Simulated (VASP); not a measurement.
# SrNbSn (P4/nmm) in VASP: single point with r2SCAN

Aim: the single point of SrNbSn with r2SCAN.

Program: VASP 6.6.1. These are calculated values, not measurements. Logs are shortened: lines on timing, memory, paths and dates and some standing lists are left out, and cuts for length are marked.

**1. The cell of the first run**

The structure is tetragonal, space group P4/nmm (No. 129). The conventional cell has a = 4.790 Å, b = 4.790 Å, c = 7.960 Å, α = 90.00°, β = 90.00°, γ = 90.00°. Within 3.8 Å of Nb (site symmetry -4m2) lie 4 Sr at 2.90 Å and 4 Nb at 3.39 Å and 4 Sn at 3.57 Å. Within 4.6 Å of Sn (site symmetry 4mm) lie 6 Sr at 3.53 to 4.29 Å and 4 Nb at 3.57 Å and 4 Sn at 4.31 Å. Within 3.8 Å of Sr (site symmetry 4mm) lie 4 Nb at 2.90 Å and 5 Sn at 3.53 to 3.67 Å.

**2. Single point, r2SCAN**

POSCAR

```
SrNbSn
1.0
    4.7895243300      0.0000000000      0.0000000000
    0.0000000000      4.7895243300      0.0000000000
    0.0000000000      0.0000000000      7.9600943800
Nb Sn Sr
2 2 2
Direct
    0.0000000000      0.0000000000      0.0000000000
    0.5000000000      0.5000000000      0.0000000000
    0.0000000000      0.5000000000      0.6670000000
    0.5000000000      0.0000000000      0.3330000000
    0.0000000000      0.5000000000      0.2060000000
    0.5000000000      0.0000000000      0.7940000000
```

INCAR.step1

```
SYSTEM = SrNbSn
ALGO = Normal
EDIFF = 1E-4
ENCUT = 520
GGA = PE
ISMEAR = -1
LASPH = .True.
LCHARG = .False.
LREAL = .False.
LWAVE = .True.
NBANDS = 46
NELM = 100
PREC = Accurate
SIGMA = 0.1
```

INCAR.step2

```
SYSTEM = SrNbSn
ALGO = Normal
EDIFF = 1E-6
ENCUT = 520
ISIF = 2
ISMEAR = -1
ISTART = 1
LASPH = .True.
LCHARG = .False.
LMIXTAU = .True.
LREAL = .False.
LWAVE = .False.
METAGGA = R2SCAN
NBANDS = 46
NELM = 100
PREC = Accurate
SIGMA = 0.1
```

KPOINTS

```
k-points
0
Gamma
  7 7 5
  0 0 0
```

Potentials or basis: VASP PAW PBE potentials, release 64 (Nb_sv, Sn_d, Sr_sv).

The run is started by

```console
$ cat potpaw_PBE.64/Nb_sv/POTCAR potpaw_PBE.64/Sn_d/POTCAR potpaw_PBE.64/Sr_sv/POTCAR > POTCAR
$ cp INCAR.step1 INCAR
$ mpirun -np 1 vasp_std > vasp.out
$ cp INCAR.step2 INCAR
$ mpirun -np 1 vasp_std > vasp.out
```

OUTCAR:

```text
SYSTEM = SrNbSn
   EDIFF = 1E-6
   ENCUT = 520
   ISIF = 2
   ISMEAR = -1
   ISTART = 1
   LASPH = .True.
   LREAL = .False.
   METAGGA = R2SCAN
   NELM = 100
   PREC = Accurate

 ion  position               nearest neighbor table
   1  0.000  0.000  0.000-   5 2.90   6 2.90   5 2.90   6 2.90
   2  0.500  0.500  0.000-   5 2.90   6 2.90   6 2.90   5 2.90
   3  0.000  0.500  0.667-   6 3.53   6 3.53   6 3.53   6 3.53   5 3.67   5 4.29
   4  0.500  0.000  0.333-   5 3.53   5 3.53   5 3.53   5 3.53   6 3.67   6 4.29
   5  0.000  0.500  0.206-   1 2.90   2 2.90   1 2.90   2 2.90   4 3.53   4 3.53   4 3.53   4 3.53
                             3 3.67   3 4.29   6 4.71   6 4.71   6 4.71   6 4.71
   6  0.500  0.000  0.794-   1 2.90   2 2.90   2 2.90   1 2.90   3 3.53   3 3.53   3 3.53   3 3.53
                             4 3.67   4 4.29   5 4.71   5 4.71   5 4.71   5 4.71

  LATTYP: Found a simple tetragonal cell.
 ALAT       =     4.7895243300
 C/A-ratio  =     1.6619801533

  Lattice vectors:

 A1 = (   4.7895243300,   0.0000000000,   0.0000000000)
 A2 = (   0.0000000000,   4.7895243300,   0.0000000000)
 A3 = (   0.0000000000,   0.0000000000,   7.9600943800)

Analysis of symmetry for initial positions (statically):
=====================================================================
 Subroutine PRICEL returns:
 Original cell was already a primitive cell.

 Routine SETGRP: Setting up the symmetry group for a
 simple tetragonal supercell.

 Subroutine GETGRP returns: Found 16 space group operations
 (whereof  8 operations were pure point group operations)
 out of a pool of 16 trial point group operations.

The static configuration has the point symmetry D_2d.
 The point group associated with its full space group is D_4h.

Analysis of symmetry for dynamics (positions and initial velocities):
=====================================================================
 Subroutine PRICEL returns:
 Original cell was already a primitive cell.

 Routine SETGRP: Setting up the symmetry group for a
 simple tetragonal supercell.

 Subroutine GETGRP returns: Found 16 space group operations
 (whereof  8 operations were pure point group operations)
 out of a pool of 16 trial point group operations.

The dynamic configuration has the point symmetry D_2d.
 The point group associated with its full space group is D_4h.

 Subroutine INISYM returns: Found 16 space group operations
 (whereof  8 operations are pure point group operations),
 and found     1 'primitive' translations

----------------------------------------------------------------------------------------

                                     Primitive cell

  volume of cell :     182.6009

  direct lattice vectors                    reciprocal lattice vectors
     4.789524330  0.000000000  0.000000000     0.208789001  0.000000000  0.000000000
     0.000000000  4.789524330  0.000000000     0.000000000  0.208789001  0.000000000
     0.000000000  0.000000000  7.960094380     0.000000000  0.000000000  0.125626651

  length of vectors
     4.789524330  4.789524330  7.960094380     0.208789001  0.208789001  0.125626651

  position of ions in fractional coordinates (direct lattice)
     0.000000000  0.000000000  0.000000000
     0.500000000  0.500000000  0.000000000
     0.000000000  0.500000000  0.667000000
     0.500000000  0.000000000  0.333000000
     0.000000000  0.500000000  0.206000000
     0.500000000  0.000000000  0.794000000

  ion indices of the primitive-cell ions
   primitive index   ion index
                 1           1
                 2           2
                 3           3
                 4           4
                 5           5
                 6           6

----------------------------------------------------------------------------------------

 KPOINTS: k-points

Automatic generation of k-mesh.
 Grid dimensions read from file:
 generate k-points for:    7    7    5

 Generating k-lattice:

  Cartesian coordinates                     Fractional coordinates (reciprocal lattice)
     0.029827000  0.000000000  0.000000000     0.142857143  0.000000000  0.000000000
     0.000000000  0.029827000  0.000000000     0.000000000  0.142857143  0.000000000
     0.000000000  0.000000000  0.025125330     0.000000000  0.000000000  0.200000000

  Length of vectors
     0.029827000  0.029827000  0.025125330

  Shift w.r.t. Gamma in fractional coordinates (k-lattice)
     0.000000000  0.000000000  0.000000000

 Subroutine IBZKPT returns following result:
 ===========================================

 Found     30 irreducible k-points:

 Following reciprocal coordinates:
            Coordinates               Weight
  0.000000  0.000000  0.000000      1.000000
  0.142857  0.000000  0.000000      4.000000
  0.285714  0.000000  0.000000      4.000000
  0.428571  0.000000  0.000000      4.000000
  0.142857  0.142857  0.000000      4.000000
  0.285714  0.142857  0.000000      8.000000
[... 16 lines left out ...]
  0.285714  0.000000  0.400000      8.000000
  0.428571  0.000000  0.400000      8.000000
 [... further k-points ...]
   k-points           NKPTS =     30   k-points in BZ     NKDIM =     30   number of bands    NBANDS=     46
   number of dos      NEDOS =    301   number of ions     NIONS =      6
   total plane-waves  NPLWV =  77760
   dimension x,y,z NGX =    36 NGY =   36 NGZ =   60
   dimension x,y,z NGXF=    72 NGYF=   72 NGZF=  120
   ions per type =               2   2   2
   NGX,Y,Z   is equivalent  to a cutoff of  12.50, 12.50, 12.53 a.u.
   NGXF,Y,Z  is equivalent  to a cutoff of  24.99, 24.99, 25.06 a.u.
 SYSTEM =  SrNbSn
   PREC   = accura    normal or accurate (medium, high low for compatibility)
   ISTART =      1    job   : 0-new  1-cont  2-samecut
   ICHARG =      0    charge: 1-file 2-atom 10-const
   ISPIN  =      1    spin polarized calculation?
   LNONCOLLINEAR =      F non collinear calculations
   LSORBIT =      F    spin-orbit coupling
   LASPH  =      T    aspherical Exc in radial PAW
   ENCUT  =  520.0 eV  38.22 Ry    6.18 a.u.   8.91  8.91 14.80*2*pi/ulx,y,z
   NELM   =    100;   NELMIN=  2; NELMDL=  0     # of ELM steps
   EDIFF  = 0.1E-05   stopping-criterion for ELM
   LREAL  =      F    real-space projection
   EDIFFG = 0.1E-04   stopping-criterion for IOM
   NSW    =      0    number of steps for IOM
   IBRION =     -1    ionic relax: 0-MD 1-quasi-New 2-CG
   NFREE  =      0    steps in history (QN), initial steepest desc. (CG)
   ISIF   =      2    stress and relaxation
   ISYM   =      2    0-nonsym 1-usesym 2-fastsym
   POTIM  = 0.5000    time-step for ionic-motion
   TEBEG  =    0.0;   TEEND  =   0.0 temperature during run
   PSTRESS=    0.0 pullay stress
   NELECT =      74.0000    total number of electrons
   NUPDOWN=      -1.0000    fix difference up-down
   EMIN   =  10.00;   EMAX   =-10.00  energy-range for DOS
   EFERMI =   0.00;   METHOD = LEGACY
   ISMEAR =    -1;   SIGMA  =   0.10  broadening in eV -4-tet -1-fermi 0-gaus
   EFERMI_NEDOS =   21; number of points for ismear=-14 and -15
   IALGO  =     38    algorithm
   IMIX   =      4    mixing-type and parameters
     AMIX     =   0.40;   BMIX     =  1.00
     AMIX_MAG =   1.60;   BMIX_MAG =  1.00
  volume/ion in A,a.u.               =      30.43       205.38
  Fermi-wavevector in a.u.,A,eV,Ry     =   1.211484  2.289373 19.969188  1.467694
  Thomas-Fermi vector in A             =   2.346998
   LORBIT       =      0    0 simple, 1 ext, 2 COOP (PROOUT), +10 PAW based schemes
   METAGGA = R2SCAN    functional components
   LHFCALC =     F    Hartree Fock is set to
   AEXX    =    0.0000 exact exchange contribution
   IVDW    =     0    specifies the selected vdW correction
   LEPSILON=     F    determine dielectric tensor
   LRPA    =     F    only Hartree local field effects (RPA)
 non-spin polarized calculation
  energy-cutoff  :      520.00
  volume of cell :      182.60
 maximum number of plane-waves:      4937
 NGX is ok and might be reduce to    36

 number of electron      74.0000031 magnetization

 Free energy of the ion-electron system (eV)
  ---------------------------------------------------
  ext. energy  EPLUGINS =         0.00000000
  ---------------------------------------------------
  free energy    TOTEN  =      -123.17585482 eV

  energy without entropy =     -122.94385469  energy(sigma->0) =     -123.05985476

 E-fermi :   5.0884     XC(G=0): -10.2054

 val. band max:        5.0867022361   @ k =   0.4286   0.2857   0.0000
 cond. band min:       5.1060003862   @ k =   0.4286   0.0000   0.4000
 fundamental gap:      0.0192981502
 Fermi energy:         5.0883966336

 k-point     1 :       0.0000    0.0000    0.0000
  band No.  band energies     occupation
      1     -51.7968      2.00000
      2     -51.7651      2.00000
      3     -31.4654      2.00000
      4     -31.4448      2.00000
      5     -27.2835      2.00000
      6     -27.2835      2.00000
[... 38 lines left out ...]
     45       7.3678      0.00000
     46       7.5829      0.00000

 k-point     2 :       0.1429    0.0000    0.0000
  band No.  band energies     occupation
      1     -51.7952      2.00000
      2     -51.7667      2.00000
      3     -31.4655      2.00000
      4     -31.4468      2.00000
      5     -27.2738      2.00000
      6     -27.2722      2.00000
[... 38 lines left out ...]
     45       7.2790      0.00000
     46       7.7812      0.00000

 k-point     3 :       0.2857    0.0000    0.0000
  band No.  band energies     occupation
      1     -51.7907      2.00000
      2     -51.7710      2.00000
      3     -31.4650      2.00000
      4     -31.4520      2.00000
      5     -27.2467      2.00000
      6     -27.2422      2.00000
[... 38 lines left out ...]
     45       7.6795      0.00000
     46       8.2480      0.00000

 k-point     4 :       0.4286    0.0000    0.0000
  band No.  band energies     occupation
      1     -51.7843      2.00000
      2     -51.7773      2.00000
      3     -31.4627      2.00000
      4     -31.4580      2.00000
      5     -27.2085      2.00000
      6     -27.2074      2.00000
[... 920 lines left out ...]
     45       7.6442      0.00000
     46       7.9183      0.00000

 k-point    23 :       0.2857    0.0000    0.4000
  band No.  band energies     occupation
      1     -51.7907      2.00000
      2     -51.7710      2.00000
      3     -31.4650      2.00000
      4     -31.4519      2.00000
      5     -27.2467      2.00000
      6     -27.2422      2.00000
[... 38 lines left out ...]
     45       7.3782      0.00000
     46       7.7847      0.00000

 k-point    24 :       0.4286    0.0000    0.4000
  band No.  band energies     occupation
      1     -51.7843      2.00000
      2     -51.7773      2.00000
      3     -31.4627      2.00000
      4     -31.4580      2.00000
      5     -27.2085      2.00000
      6     -27.2074      2.00000
[... 38 lines left out ...]
     45       7.0378      0.00000
     46       7.3712      0.00000

 [... further k-points ...]
[... 5 lines left out ...]
  --------------------------------------------------------------------------------------
  -------------------------------------------------------------------------------------
  Total       -1.0716960     -1.0716960     -4.2540212      0.0000000      0.0000000      0.0000000
  in kB       -9.4032764     -9.4032764    -37.3256388      0.0000000      0.0000000      0.0000000
  external PRESSURE =     -18.7107305 kB  Pullay stress =       0.0000000 kB

 VOLUME and BASIS-vectors are now :
 -----------------------------------------------------------------------------
  energy-cutoff  :      520.00
  volume of cell :      182.60
      direct lattice vectors                 reciprocal lattice vectors
     4.789524330  0.000000000  0.000000000     0.208789001  0.000000000  0.000000000
     0.000000000  4.789524330  0.000000000     0.000000000  0.208789001  0.000000000
     0.000000000  0.000000000  7.960094380     0.000000000  0.000000000  0.125626651

 POSITION                                       TOTAL-FORCE (eV/Angst)
 -----------------------------------------------------------------------------------
      0.00000      0.00000      0.00000         0.000000     -0.000000      0.000000
      2.39476      2.39476      0.00000         0.000000      0.000000      0.000000
      0.00000      2.39476      5.30938         0.000000      0.000000      2.268583
      2.39476      0.00000      2.65071        -0.000000      0.000000     -2.268583
      0.00000      2.39476      1.63978         0.000000      0.000000      3.080051
      2.39476      0.00000      6.32031         0.000000      0.000000     -3.080051
 -----------------------------------------------------------------------------------
    total drift:                                0.000000      0.000000      0.000000

  FREE ENERGIE OF THE ION-ELECTRON SYSTEM (eV)
  ---------------------------------------------------
  free  energy   TOTEN  =      -123.1758548228 eV

  energy  without entropy=     -122.9438546900  energy(sigma->0) =     -123.05985476
```

It took 16 min on 1 thread of Intel Xeon Platinum 8259CL at 2.50GHz (Skylake/Cascade Lake), shared host; peak memory 0.45 GiB.

What came out:

```
Free energy            : -123.1759 eV
Pressure               : -1.9 GPa
Largest force          : 3.080 eV/Å
Band gap on the k mesh : zero (bands 37 and 38 overlap by 0.69 eV)
```

Forces in eV/Å, atoms in the order of the input:
```
Nb   0.000  0.000  0.000
Nb   0.000  0.000  0.000
Sn   0.000  0.000  2.269
Sn   0.000  0.000 -2.269
Sr   0.000  0.000  3.080
Sr   0.000  0.000 -3.080
```

Levels at points of the mesh, in eV from the Fermi level:
```
           k point  band 35  band 36  band 37  band 38  band 39  band 40
(0.00, 0.00, 0.00)    -0.77    -0.22    -0.22     0.46     1.23     1.54
```

Caveat: the PAW data sets were made with another functional, which shifts forces and pressure a little; spin-orbit coupling is left out, which moves the levels of the heavy elements.
